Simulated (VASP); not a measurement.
**FePt: single point with PBE**

FePt:

```
Fe Pt
1.0
     2.77692    0.00000    0.00000
     0.00000    2.77692    0.00000
     0.00000    0.00000    3.79296
Fe Pt
1 1
Cartesian
  0.0000 0.0000 0.0000
  1.3885 1.3885 1.8965
```

```
Program                : VASP 6.6.1
Task                   : single point
Functional             : PBE
Potentials or basis    : VASP PAW PBE potentials, release 64 (Fe, Pt)
Cutoff                 : 520 eV
k mesh                 : 8 × 8 × 6
Occupations            : fermi-dirac, width 0.05 eV
Spin                   : collinear spin, ferromagnetic start
Starting moments       : [4.5, 0.0] μB
Dipole correction      : no
Further INCAR settings : ALGO = Normal; EDIFF = 1e-06; NBANDS = 20
```

```json
{
 "Pressure": "-8.0 GPa",
 "Net moment": "3.40 μB per cell",
 "Site moments": "Fe +3.03; Pt +0.36 μB",
 "Valence electrons inside the program's atomic spheres": "Fe 6.87; Pt 9.31"
}
```

Stress tensor (GPa, compression positive):
```
-8.31  0.00  0.00
 0.00 -8.31  0.00
 0.00  0.00 -7.48
```

Levels at points of the mesh, in eV from the Fermi level:
Spin up:
```
           k point  band 9  band 10  band 11  band 12  band 13  band 14
(0.00, 0.00, 0.00)   -0.52    -0.49    -0.49     2.30     9.13    11.34
(0.50, 0.00, 0.00)   -2.21    -1.49    -0.02     1.86    10.13    10.14
(0.50, 0.50, 0.00)   -0.60     0.48     1.65     1.65     7.07     9.36
(0.00, 0.00, 0.50)   -1.98    -1.98    -1.95    -0.76    15.34    15.40
(0.50, 0.00, 0.50)   -0.58    -0.47    -0.43    -0.31     4.30     6.30
(0.50, 0.50, 0.50)   -1.21     0.49     6.60     6.60     7.30     7.89
```
Spin down:
```csv
k point,band 5,band 6,band 7,band 8,band 9,band 10,band 11,band 12
"(0.00, 0.00, 0.00)",-2.12,-0.67,-0.63,0.63,1.63,1.63,1.66,2.49
"(0.50, 0.00, 0.00)",-2.20,-1.23,-0.95,-0.68,0.62,0.78,2.21,2.45
"(0.50, 0.50, 0.00)",0.89,1.21,1.61,1.67,1.70,1.70,1.79,1.79
"(0.00, 0.00, 0.50)",-1.72,-1.72,-1.19,-0.50,0.30,0.54,0.54,1.44
"(0.50, 0.00, 0.50)",-2.01,-0.33,-0.29,-0.21,0.89,1.47,1.54,1.61
"(0.50, 0.50, 0.50)",-1.34,-1.14,-1.14,0.85,0.90,1.67,7.31,7.31
```

Run time: 61 s on 1 thread of Intel(R) Xeon(R) Processor (Emerald Rapids), with other jobs on the host, peak memory 0.2 GiB.

Caveat: the cell stands under tension; spin-orbit coupling is left out, which moves the levels of the heavy elements.
